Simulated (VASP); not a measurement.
Runs of VASP 6.6.1 on SbAu2. The structure is that of space group P6/mmm (No. 191), or close to it. The cells are those of the table. 

```tsv
task	cell	k mesh	cutoff (eV)	gap on the mesh (eV)	pressure (GPa)	relaxed volume (Å³/atom)
single point	a = 4.925, b = 4.925, c = 3.016 Å, angles 90.0, 90.0, 120.0°, 3 atoms	12 × 12 × 16	520	none	-0.2	-
relaxation of cell and atoms	relaxed from a = 4.018, b = 4.018, c = 4.339 Å, angles 90.0, 90.0, 120.0°, 3 atoms	6 × 6 × 4	600	none	-0.1	22.06
single point	a = 4.874, b = 4.874, c = 3.077 Å, angles 90.0, 90.0, 120.0°, 3 atoms	6 × 6 × 6	520	none	-0.3	-
relaxation of cell and atoms	relaxed from a = 4.667, b = 4.667, c = 3.516 Å, angles 90.0, 90.0, 120.0°, 3 atoms	6 × 6 × 6	600	none	0.1	(a)
single point	a = 4.018, b = 4.018, c = 4.339 Å, angles 90.0, 90.0, 120.0°, 3 atoms	6 × 6 × 4	520	none	39.4	-
single point	a = 4.667, b = 4.667, c = 3.516 Å, angles 90.0, 90.0, 120.0°, 3 atoms	6 × 6 × 4	520	none	-0.3	-
```

Alike in all rows: level PBE; potentials or basis VASP PAW PBE potentials, release 64 (Sb, Au); no spin polarisation; smearing gaussian 0.1 eV.

Problem. Estimate the missing entries.

Solution. (a) 21.08.

Caveats: some runs use coarse meshes; spin-orbit coupling is left out, which moves the levels of the heavy elements; a cell axis changed by over 15 % at a fixed basis, so the end point is rough (at least some runs).

A k mesh can miss the band edges, and the runs leave out spin-orbit coupling on Au, Sb.

A gap of «none» marks levels without a gap at the run's occupations.

Wall-clock times with 3 atoms in the input: PBE single point (4 runs), 10 to 92 s each; PBE cell relaxation (2 runs), 60 to 80 s each. They ran on one MPI rank of AMD EPYC 9R45 (Zen 5). Launch command: `mpirun -np 1 vasp_std > vasp.out`. Each time covers all that its run computed. The hosts were shared, so the times are rough.
